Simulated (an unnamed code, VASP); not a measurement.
**Two plane-wave programs on Al9H**

INCAR

```
SYSTEM = Al9H
PREC     = Accurate       ! precision mode
ENCUT    = 520            ! plane-wave cutoff, eV
EDIFF    = 1E-6           ! SCF threshold, eV
ISMEAR   = 0              ! smearing method
SIGMA    = 0.1            ! smearing width, eV
LREAL    = .FALSE.        ! projectors in reciprocal space
LASPH    = .TRUE.         ! aspherical terms in the spheres
NELM     = 60             ! most SCF steps
ALGO     = Normal         ! electronic algorithm
ISIF     = 2              ! what is computed and relaxed
LWAVE    = .FALSE.        ! write WAVECAR
LCHARG   = .TRUE.         ! write CHGCAR
LDIPOL   = .TRUE.       
IDIPOL   = 3            
DIPOL    = 0.5 0.5 0.318
GGA      = PE             ! functional
LELF     = .TRUE.         ! ELF
LVHAR    = .TRUE.       
LVACPOTAV= .TRUE.       
NBANDS   = 25             ! bands
```

Contents of KPOINTS:

```
regular mesh
0
G
  9 3 1
  0 0 0
```

File POSCAR:

```
Al9H
1.0
    2.8543223330      0.0000000000      0.0000000000
   -1.4271611665      9.7033329366      0.0000000000
    0.0000000000      0.0000000000     21.7902708969
Al H
9 1
Direct
    0.5324485604      0.0648971207      0.1835681630
    0.6709687938      0.3419375876      0.2292758741
    0.2986728405      0.5973456810      0.2384174163
    0.9263768872      0.8527537744      0.2475589585
    0.0639738222      0.1277383808      0.2937147080
    0.1995905480      0.4042696935      0.3452583266
    0.8288544886      0.6597110299      0.3524478004
    0.4526361687      0.9111292155      0.3607640453
    0.5925232094      0.1814597089      0.4034034702
    1.2175232094      0.8064597089      0.5213460150
```

Input for the unnamed code:

```yaml
crystal:
  lattice:
    - [2.854322333, 0.0, 0.0]
    - [-1.4271611665, 9.7033329366, 0.0]
    - [0.0, 0.0, 21.7902708969]
  atoms:
    - { symbol: Al, position: [0.5324485604, 0.0648971207, 0.183568163] }
    - { symbol: Al, position: [0.6709687938, 0.3419375876, 0.2292758741] }
    - { symbol: Al, position: [0.2986728405, 0.597345681, 0.2384174163] }
    - { symbol: Al, position: [0.9263768872, 0.8527537744, 0.2475589585] }
    - { symbol: Al, position: [0.0639738222, 0.1277383808, 0.293714708] }
    - { symbol: Al, position: [0.199590548, 0.4042696935, 0.3452583266] }
    - { symbol: Al, position: [0.8288544886, 0.6597110299, 0.3524478004] }
    - { symbol: Al, position: [0.4526361687, 0.9111292155, 0.3607640453] }
    - { symbol: Al, position: [0.5925232094, 0.1814597089, 0.4034034702] }
    - { symbol: H, position: [1.2175232094, 0.8064597089, 0.521346015] }
basis:
  ecutwfc: 420
kpoints:
  mp_grid: { grid: [9, 3, 1] }
hamiltonian:
  xc: pbe
scf:
  occupations: { method: gaussian, width: 0.1 }
output:
  forces: true
  eigenvalues: true
efield:
  axis: 3
  dipole_correction: true
  ramp_width: 0.04
```

Alike in both runs: task single point; functional PBE; k mesh 9 × 3 × 1; occupations gaussian, width 0.1 eV; no spin polarisation.

```csv
,VASP,unnamed code
version,VASP 6.6.1,unnamed code
potentials or method,"VASP PAW PBE potentials, release 64 (Al, H)","scalar-relativistic, plane waves, PAW"
plane-wave cutoff (eV),520,420
valence electrons in the cell,28,28
```

```csv
,VASP,unnamed code,unnamed code less VASP
gap on the k mesh at the Fermi level (eV),none,none,-
rms of the force components (eV/Å),0.095,0.096,+0.0004
"work function, face that differs most (eV)",4.21,4.21,-0.001
```

Atom by atom the forces differ by 0.001 eV/Å (rms over components). A gap of «none» marks a metal or a gap that the smearing closes.

How long it took:

|  | unnamed code | VASP |
| --- | --- | --- |
| wall time | 12 s | not given |
| run on | 1 thread | 1 core |
| processor | Intel Xeon 6975P-C (Granite Rapids) | AMD EPYC 9R45 (Zen 5) |
| launch command | `dft run input.yaml --threads 1 --pin off --max-ram 3072MiB --backend cpu --events-out ev --progress --plain --runs-dir out` | `mpirun -np 1 vasp_std > vasp.out` |

Each time is that of a single run on a host shared with other jobs, which can slow it. A run may also have computed things that aren't shown. The unnamed code was a development build. These times show the scale of the cost.
